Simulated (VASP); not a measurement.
Set up this calculation in VASP 6.6.1, as the native input.

```yaml
Task: single point
Functional: PBE
Potentials_or_basis: VASP PAW PBE potentials, release 64 (W_sv, Si)
Cutoff: 520 eV
k_mesh: 10 × 10 × 10
Occupations: gaussian, width 0.1 eV
Spin: no spin polarisation
Dipole_correction: no
Further_INCAR_settings: ALGO = Fast; EDIFF = 1e-06; NBANDS = 41
```

The structure of SiW2 lies in POSCAR:

```
SiW2
1.0
   -2.9882786741      2.9882786741      2.4638601624
    2.9882786741     -2.9882786741      2.4638601624
    2.9882786741      2.9882786741     -2.4638601624
W Si
4 2
Direct
    0.6594110629      0.8405889371      0.5000000000
    0.8405889371      0.3405889371      0.1811778741
    0.3405889371      0.1594110629      0.5000000000
    0.1594110629      0.6594110629      0.8188221259
    0.2500000000      0.2500000000      0.0000000000
    0.7500000000      0.7500000000      0.0000000000
```

The input as run:

INCAR

```
PREC     = Accurate       # precision mode
ENCUT    = 520            # plane-wave cutoff, eV
EDIFF    = 1E-6           # SCF threshold, eV
ISMEAR   = 0              # smearing method
SIGMA    = 0.1            # smearing width, eV
LREAL    = F              # projectors in reciprocal space
LASPH    = T              # aspherical terms in the spheres
NELM     = 100            # most SCF steps
ALGO     = Fast           # electronic algorithm
ISIF     = 2              # what is computed and relaxed
LWAVE    = F              # write WAVECAR
LCHARG   = F              # write CHGCAR
GGA      = PE             # functional
NBANDS   = 41             # bands
```

KPOINTS

```
Automatic mesh
0
Gamma
  10 10 10
```

Potentials or basis: VASP PAW PBE potentials, release 64 (W_sv, Si).

Launch:

```bash
$ cat potpaw_PBE.64/W_sv/POTCAR potpaw_PBE.64/Si/POTCAR > POTCAR
$ mpirun -np 1 vasp_std > vasp.out
```

Results of the run:

The pressure is 0.2 GPa and the band gap on the k mesh is zero (bands 32 and 33 overlap by 1.38 eV).

Caveat: spin-orbit coupling is left out, which moves the levels of the heavy elements.

Wall time 9.5 min on 1 thread of Intel Xeon 8259CL, with other jobs on the host, peak memory 0.4 GiB.
